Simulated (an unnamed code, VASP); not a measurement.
## One calculation of Sn2Pb, two programs

```xyz
3
Lattice="3.3655 -0.0001 0.0132 -0.0001 5.2451 -0.0554 -0.4572 -2.5712 5.0103" Properties=species:S:1:pos:R:3 pbc="T T T"
Sn    2.8587    2.6570    3.3291
Sn    0.0496    0.0168    1.6390
Pb    1.6827    2.6225   -0.0211
```

Change from the starting cell: the structure that the rattled cell fell into.

Alike in both runs: functional PBE; k mesh 10 × 8 × 8; occupations gaussian, width 0.1 eV; no spin polarisation.

The unnamed code relaxed the structure, and its values are those at the end. VASP's run is a single point on that final structure, the one shown.

|  | VASP | unnamed code |
| --- | --- | --- |
| version | VASP 6.6.1 | unnamed code |
| potentials or method | VASP PAW PBE potentials, release 64 (Sn_d, Pb_d) | scalar-relativistic, plane waves, PAW |
| plane-wave cutoff (eV) | 520 | 420 |
| valence electrons in the cell | 42 | 42 |

The unnamed code gave:

| Property | Result |
| --- | --- |
| gap on the k mesh at the Fermi level (eV) | none |
| pressure (GPa) | 0.0 |

Q: Which values does VASP return?

A: gap on the k mesh at the Fermi level (eV): none; pressure (GPa): -0.1.

A gap of «none» marks a metal or a gap that the smearing closes.

Neither program's run includes spin-orbit coupling.

Time and hardware:

|  | unnamed code | VASP |
| --- | --- | --- |
| wall time | 152 s | not given |
| run on | 1 thread | 1 core |
| processor | AMD EPYC 9R45 (Zen 5) | AMD EPYC 9755 |
| launch command | `dft run input.yaml --threads 1 --pin off --max-ram 2560MiB --backend cpu --events-out ev --progress --plain --runs-dir out` | `mpirun -np 1 vasp_std > vasp.out` |

Each run was timed once on a shared host, so it is rough. The unnamed code's time covers its whole relaxation, of 9 steps. The unnamed code was a development build.
